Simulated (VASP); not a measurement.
Here is a VASP 6.6.1 calculation.

INCAR

```
SYSTEM = NbC
PREC     = Accurate       ! precision mode
ENCUT    = 600            ! plane-wave cutoff, eV
EDIFF    = 1E-6           ! SCF threshold, eV
ISMEAR   = -1             ! smearing method
SIGMA    = 0.05           ! smearing width, eV
LREAL    = .FALSE.        ! projectors in reciprocal space
LASPH    = .TRUE.         ! aspherical terms in the spheres
NELM     = 120            ! most SCF steps
ALGO     = Normal         ! electronic algorithm
ISIF     = 2              ! what is computed and relaxed
LWAVE    = .FALSE.        ! write WAVECAR
LCHARG   = .TRUE.         ! write CHGCAR
GGA      = B5             ! functional
ALDAX    = 1.0          
AGGAX    = 1.0          
AGGAC    = 1.0          
ALDAC    = 0.0          
IVDW     = 12             ! dispersion correction
VDW_S6   = 1.0          
VDW_S8   = 2.6996       
VDW_A1   = 0.4298       
VDW_A2   = 4.2359       
LELF     = .TRUE.         ! ELF
LVHAR    = .TRUE.       
NBANDS   = 16             ! bands
GGA_COMPAT= .FALSE.
```

KPOINTS

```
regular mesh
0
G
  10 10 10
  0 0 0
```

The input POSCAR:

```
NbC
1.0
    0.0000000000      2.2275146715      2.2275146715
    2.2275146715      0.0000000000      2.2275146715
    2.2275146715      2.2275146715      0.0000000000
Nb C
1 1
Direct
    0.0000000000      0.0000000000      0.0000000000
    0.5000000000      0.5000000000      0.5000000000
```

Potentials or basis: VASP PAW PBE potentials, release 64 (Nb_sv, C).

Run with:

```sh
$ cat potpaw_PBE.64/Nb_sv/POTCAR potpaw_PBE.64/C/POTCAR > POTCAR
$ mpirun -np 1 vasp_std > vasp.out
```

Q: Estimate the dispersion energy per atom.

A: -1.131 eV.

Q: Estimate the pressure.

A: 0.0 GPa.

Caveat: the PAW data sets were made with another functional, which shifts forces and pressure a little.

Cost: the BLYP+D3(BJ) single point behind this (2 atoms in its input) took 30 s on one MPI rank of Intel Xeon Platinum 8375C (Ice Lake). The host was shared with other jobs.
